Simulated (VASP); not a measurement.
# Ca26AuO27 (a cell with a defect) in VASP: notebook

Runs on Ca26AuO27 (a cell with a defect). Level: PBE. Tasks: single point, relaxation of the atoms.

Everything below comes from runs of VASP 6.6.1. Logs are shortened: lines on timing, memory, paths and dates and some standing lists are left out, and cuts for length are marked.

### 1 The cell of the first run

The cell holds a defect, 54 atoms: a = 10.210 Å, b = 10.210 Å, c = 10.210 Å, α = 60.00°, β = 60.00°, γ = 60.00°.

### 2 Single point, PBE

Input file INCAR:

```
SYSTEM = Ca26AuO27
PREC = Accurate
ENCUT = 520
EDIFF = 1E-6
ISMEAR = -1
SIGMA = 0.01
LREAL = Auto
LASPH = .TRUE.
NELM = 100
ALGO = Normal
ISIF = 2
LWAVE = .FALSE.
LCHARG = .FALSE.
GGA = PE
NELECT = 432.0
NBANDS = 250
LUSENCCL = .FALSE.
```

Input file KPOINTS:

```
Automatic mesh
0
G
  2 2 2
  0 0 0
```

Input file POSCAR:

```
Ca26AuO27
1.0
    0.0000000000      7.2195000000      7.2195000000
    7.2195000000      0.0000000000      7.2195000000
    7.2195000000      7.2195000000      0.0000000000
Au Ca O
1 26 27
Direct
    0.0000000000      0.0000000000      0.0000000000
    0.0000000000      0.0000000000      0.3335010643
    0.0000000000      0.0000000000      0.6664989357
    0.0000000000      0.3335010643      0.0000000000
    0.0005320957      0.3331559681      0.3331559681
    0.0000000000      0.3335010643      0.6664989357
    0.0000000000      0.6664989357      0.0000000000
    0.0000000000      0.6664989357      0.3335010643
   -0.0005320957      0.6668440319      0.6668440319
    0.3335010643      0.0000000000      0.0000000000
    0.3331559681      0.0005320957      0.3331559681
    0.3335010643      0.0000000000      0.6664989357
    0.3331559681      0.3331559681      0.0005320957
    0.3331559681      0.3331559681      0.3331559681
    0.3342716025      0.3342716025      0.6657283975
    0.3335010643      0.6664989357      0.0000000000
    0.3342716025      0.6657283975      0.3342716025
    0.3342716025      0.6657283975      0.6657283975
    0.6664989357      0.0000000000      0.0000000000
    0.6664989357      0.0000000000      0.3335010643
    0.6668440319     -0.0005320957      0.6668440319
    0.6664989357      0.3335010643      0.0000000000
    0.6657283975      0.3342716025      0.3342716025
    0.6657283975      0.3342716025      0.6657283975
    0.6668440319      0.6668440319     -0.0005320957
    0.6657283975      0.6657283975      0.3342716025
    0.6668440319      0.6668440319      0.6668440319
    0.1661752929      0.1661752929      0.1661752929
    0.1661752929      0.1661752929      0.5014741213
    0.1650467926      0.1650467926      0.8349532074
    0.1661752929      0.5014741213      0.1661752929
    0.1672158405      0.5000000000      0.5000000000
    0.1672158405      0.5000000000      0.8327841595
    0.1650467926      0.8349532074      0.1650467926
    0.1672158405      0.8327841595      0.5000000000
    0.1650467926      0.8349532074      0.8349532074
    0.5014741213      0.1661752929      0.1661752929
    0.5000000000      0.1672158405      0.5000000000
    0.5000000000      0.1672158405      0.8327841595
    0.5000000000      0.5000000000      0.1672158405
    0.5000000000      0.5000000000      0.5000000000
    0.5000000000      0.5000000000      0.8327841595
    0.5000000000      0.8327841595      0.1672158405
    0.5000000000      0.8327841595      0.5000000000
    0.4985258787      0.8338247071      0.8338247071
    0.8349532074      0.1650467926      0.1650467926
    0.8327841595      0.1672158405      0.5000000000
    0.8349532074      0.1650467926      0.8349532074
    0.8327841595      0.5000000000      0.1672158405
    0.8327841595      0.5000000000      0.5000000000
    0.8338247071      0.4985258787      0.8338247071
    0.8349532074      0.8349532074      0.1650467926
    0.8338247071      0.8338247071      0.4985258787
    0.8338247071      0.8338247071      0.8338247071
```

Potentials or basis: VASP PAW PBE potentials, release 64 (Au, Ca_sv, O).

The run is started by

```sh
cat potpaw_PBE.64/Au/POTCAR potpaw_PBE.64/Ca_sv/POTCAR potpaw_PBE.64/O/POTCAR > POTCAR
mpirun -np 1 vasp_std > vasp.out
```

OUTCAR:

```text
SYSTEM = Ca26AuO27
   PREC = Accurate
   ENCUT = 520
   EDIFF = 1E-6
   ISMEAR = -1
   LREAL = Auto
   LASPH = .TRUE.
   NELM = 100
   ISIF = 2
   GGA = PE
   NELECT = 432.0

 ion  position               nearest neighbor table
   1  0.000  0.000  0.000-  30 2.38  34 2.38  36 2.38  46 2.38  48 2.38  52 2.38
   2  0.000  0.000  0.334-  28 2.40  53 2.40  46 2.41  34 2.41  47 2.41  35 2.41
   3  0.000  0.000  0.666-  29 2.40  54 2.40  48 2.41  36 2.41  35 2.41  47 2.41
   4  0.000  0.334  0.000-  28 2.40  51 2.40  46 2.41  30 2.41  49 2.41  33 2.41
   5  0.001  0.333  0.333-  50 2.41  49 2.41  47 2.41  31 2.41  29 2.41  28 2.41
   6  0.000  0.334  0.666-  29 2.40  51 2.40  48 2.41  30 2.41  50 2.41  32 2.41
[... 46 lines left out ...]
  53  0.834  0.834  0.499-   2 2.40   8 2.40  20 2.40   9 2.41  21 2.41  27 2.41
  54  0.834  0.834  0.834-   3 2.40   7 2.40  19 2.40   9 2.41  21 2.41  25 2.41

  LATTYP: Found a face centered cubic cell.
 ALAT       =    14.4390000000

  Lattice vectors:

 A1 = (   0.0000000000,   7.2195000000,   7.2195000000)
 A2 = (   7.2195000000,   0.0000000000,   7.2195000000)
 A3 = (   7.2195000000,   7.2195000000,   0.0000000000)

Analysis of symmetry for initial positions (statically):
=====================================================================
 Subroutine PRICEL returns:
 Original cell was already a primitive cell.

 Routine SETGRP: Setting up the symmetry group for a
 face centered cubic supercell.

 Subroutine GETGRP returns: Found 48 space group operations
 (whereof 48 operations were pure point group operations)
 out of a pool of 48 trial point group operations.

The static configuration has the point symmetry O_h .

Analysis of symmetry for dynamics (positions and initial velocities):
=====================================================================
 Subroutine PRICEL returns:
 Original cell was already a primitive cell.

 Routine SETGRP: Setting up the symmetry group for a
 face centered cubic supercell.

 Subroutine GETGRP returns: Found 48 space group operations
 (whereof 48 operations were pure point group operations)
 out of a pool of 48 trial point group operations.

The dynamic configuration has the point symmetry O_h .

 Subroutine INISYM returns: Found 48 space group operations
 (whereof 48 operations are pure point group operations),
 and found     1 'primitive' translations

----------------------------------------------------------------------------------------

                                     Primitive cell

  volume of cell :     752.5777

  direct lattice vectors                    reciprocal lattice vectors
     0.000000000  7.219500000  7.219500000    -0.069256874  0.069256874  0.069256874
     7.219500000  0.000000000  7.219500000     0.069256874 -0.069256874  0.069256874
     7.219500000  7.219500000  0.000000000     0.069256874  0.069256874 -0.069256874

  length of vectors
    10.209914814 10.209914814 10.209914814     0.119956424  0.119956424  0.119956424

  position of ions in fractional coordinates (direct lattice)
     0.000000000  0.000000000  0.000000000
     0.000000000  0.000000000  0.333501064
     0.000000000  0.000000000  0.666498936
     0.000000000  0.333501064  0.000000000
     0.000532096  0.333155968  0.333155968
     0.000000000  0.333501064  0.666498936
[... 46 lines left out ...]
     0.833824707  0.833824707  0.498525879
     0.833824707  0.833824707  0.833824707

  ion indices of the primitive-cell ions
   primitive index   ion index
                 1           1
                 2           2
                 3           3
                 4           4
                 5           5
                 6           6
[... 46 lines left out ...]
                53          53
                54          54

----------------------------------------------------------------------------------------

 KPOINTS: Automatic mesh

Automatic generation of k-mesh.
 Grid dimensions read from file:
 generate k-points for:    2    2    2

 Generating k-lattice:

[... 43 lines left out ...]
   LORBIT       =      0    0 simple, 1 ext, 2 COOP (PROOUT), +10 PAW based schemes
   GGA     = PE    functional components
   LHFCALC =     F    Hartree Fock is set to
   AEXX    =    0.0000 exact exchange contribution
   IVDW    =     0    specifies the selected vdW correction
   LEPSILON=     F    determine dielectric tensor
   LRPA    =     F    only Hartree local field effects (RPA)
 non-spin polarized calculation
  energy-cutoff  :      520.00
  volume of cell :      752.58
 maximum number of plane-waves:     20276
 NGX is ok and might be reduce to    80

 number of electron     432.0000007 magnetization

 Free energy of the ion-electron system (eV)
  ---------------------------------------------------
  ext. energy  EPLUGINS =         0.00000000
  ---------------------------------------------------
  free energy    TOTEN  =      -343.09361148 eV

  energy without entropy =     -343.08254460  energy(sigma->0) =     -343.08807804

 E-fermi :   2.9808     XC(G=0): -10.4776

 val. band max:        2.9670321937   @ k =   0.5000   0.5000   0.0000
 cond. band min:       3.0037840607   @ k =   0.5000   0.0000   0.0000
 fundamental gap:      0.0367518670
 Fermi energy:         2.9807914403

 k-point     1 :       0.0000    0.0000    0.0000
  band No.  band energies     occupation
      1     -35.2754      2.00000
      2     -35.2329      2.00000
      3     -35.2329      2.00000
      4     -35.2329      2.00000
      5     -35.2139      2.00000
      6     -35.2139      2.00000
[... 220 lines left out ...]
    227       8.3538      0.00000
    228       8.3538      0.00000

 k-point     2 :       0.5000    0.0000    0.0000
  band No.  band energies     occupation
      1     -35.2709      2.00000
      2     -35.2385      2.00000
      3     -35.2318      2.00000
      4     -35.2318      2.00000
      5     -35.2157      2.00000
      6     -35.2157      2.00000
[... 220 lines left out ...]
    227       7.7264      0.00000
    228       7.8426      0.00000

 k-point     3 :       0.5000    0.5000    0.0000
  band No.  band energies     occupation
      1     -35.2696      2.00000
      2     -35.2352      2.00000
      3     -35.2338      2.00000
      4     -35.2338      2.00000
      5     -35.2193      2.00000
      6     -35.2136      2.00000
[... 220 lines left out ...]
    227       7.8608      0.00000
    228       7.8781      0.00000
 [bands above 228 left out]

------------------------ aborting loop because EDIFF is reached ----------------------------------------

  FORCE on cell =-STRESS in cart. coord.  units (eV):
  Direction    XX          YY          ZZ          XY          YZ          ZX
  --------------------------------------------------------------------------------------
  -------------------------------------------------------------------------------------
  Total       -0.6374953     -0.6374953     -0.6374953      0.0000000      0.0000000      0.0000000
  in kB       -1.3571761     -1.3571761     -1.3571761      0.0000000      0.0000000      0.0000000
  external PRESSURE =      -1.3571761 kB  Pullay stress =       0.0000000 kB

 VOLUME and BASIS-vectors are now :
 -----------------------------------------------------------------------------
  energy-cutoff  :      520.00
  volume of cell :      752.58
      direct lattice vectors                 reciprocal lattice vectors
     0.000000000  7.219500000  7.219500000    -0.069256874  0.069256874  0.069256874
     7.219500000  0.000000000  7.219500000     0.069256874 -0.069256874  0.069256874
     7.219500000  7.219500000  0.000000000     0.069256874  0.069256874 -0.069256874

 POSITION                                       TOTAL-FORCE (eV/Angst)
 -----------------------------------------------------------------------------------
      0.00000      0.00000      0.00000         0.000000      0.000000      0.000000
      2.40771      2.40771      0.00000        -0.009323     -0.009323      0.000000
      4.81179      4.81179      0.00000         0.009323      0.009323      0.000000
      2.40771      0.00000      2.40771        -0.009323      0.000000     -0.009323
      4.81044      2.40906      2.40906        -0.002301      0.002301      0.002301
      7.21950      4.81179      2.40771         0.000000      0.009323     -0.009323
[... 46 lines left out ...]
      9.61891      9.61891     12.03959        -0.000235     -0.000235      0.000235
     12.03959     12.03959     12.03959         0.000235      0.000235      0.000235
 -----------------------------------------------------------------------------------
    total drift:                               -0.000000     -0.000000      0.000000

  FREE ENERGIE OF THE ION-ELECTRON SYSTEM (eV)
  ---------------------------------------------------
  free  energy   TOTEN  =      -343.0936114843 eV

  energy  without entropy=     -343.0825446007  energy(sigma->0) =     -343.08807804
```

Run time: 2.4 min. Hardware: 1 × NVIDIA H100 80GB with 1 thread of AMD EPYC 7R13 (Zen 3), shared host; peak memory 2 GiB.

What came out:

```yaml
Free_energy: -343.0936 eV
Largest_force: 0.025 eV/Å
```

Forces on the atoms (eV/Å):
```
Au   0.000  0.000  0.000
Ca  -0.009 -0.009  0.000
Ca   0.009  0.009  0.000
Ca  -0.009  0.000 -0.009
Ca  -0.002  0.002  0.002
Ca   0.000  0.009 -0.009
Ca   0.009  0.000  0.009
Ca   0.000 -0.009  0.009
Ca   0.002 -0.002 -0.002
Ca   0.000 -0.009 -0.009
Ca   0.002 -0.002  0.002
Ca   0.009  0.000 -0.009
Ca   0.002  0.002 -0.002
Ca  -0.002 -0.002 -0.002
Ca   0.000  0.000  0.002
Ca   0.009 -0.009  0.000
Ca   0.000  0.002  0.000
Ca  -0.002  0.000  0.000
Ca   0.000  0.009  0.009
Ca  -0.009  0.000  0.009
Ca  -0.002  0.002 -0.002
Ca  -0.009  0.009  0.000
Ca   0.002  0.000  0.000
Ca   0.000 -0.002  0.000
Ca  -0.002 -0.002  0.002
Ca   0.000  0.000 -0.002
Ca   0.002  0.002  0.002
O    0.000  0.000  0.000
O    0.000  0.000  0.000
O    0.000  0.000 -0.025
O    0.000  0.000  0.000
O    0.000  0.010  0.010
O   -0.010  0.000  0.010
O    0.000 -0.025  0.000
O   -0.010  0.010  0.000
O    0.025  0.000  0.000
O    0.000  0.000  0.000
O    0.010  0.000  0.010
O    0.000 -0.010  0.010
O    0.010  0.010  0.000
O    0.000  0.000  0.000
O   -0.010 -0.010  0.000
O    0.000  0.010 -0.010
O   -0.010  0.000 -0.010
O    0.000  0.000  0.000
O   -0.025  0.000  0.000
O    0.010 -0.010  0.000
O    0.000  0.025  0.000
O    0.010  0.000 -0.010
O    0.000 -0.010 -0.010
O    0.000  0.000  0.000
O    0.000  0.000  0.025
O    0.000  0.000  0.000
O    0.000  0.000  0.000
```

Levels at points of the mesh, in eV from the Fermi level:
| k point | band 215 | band 216 | band 217 | band 218 | band 219 | band 220 |
| --- | --- | --- | --- | --- | --- | --- |
| (0.00, 0.00, 0.00) | -0.56 | -0.03 | -0.03 | 3.01 | 3.65 | 3.65 |
| (0.50, 0.00, 0.00) | -0.88 | 0.02 | 0.02 | 3.33 | 3.93 | 3.93 |
| (0.50, 0.50, 0.00) | -0.69 | -0.07 | -0.01 | 3.25 | 3.30 | 4.46 |

Caveat: the k points lie up to 0.38 Å⁻¹ apart; the cell carries a net charge on a neutralising background, which shifts energy and pressure; the cell is charged against a uniform background, so pressure and absolute levels hang on convention; spin-orbit coupling is left out, which moves the levels of the heavy elements.

[end of part 1 of 2]
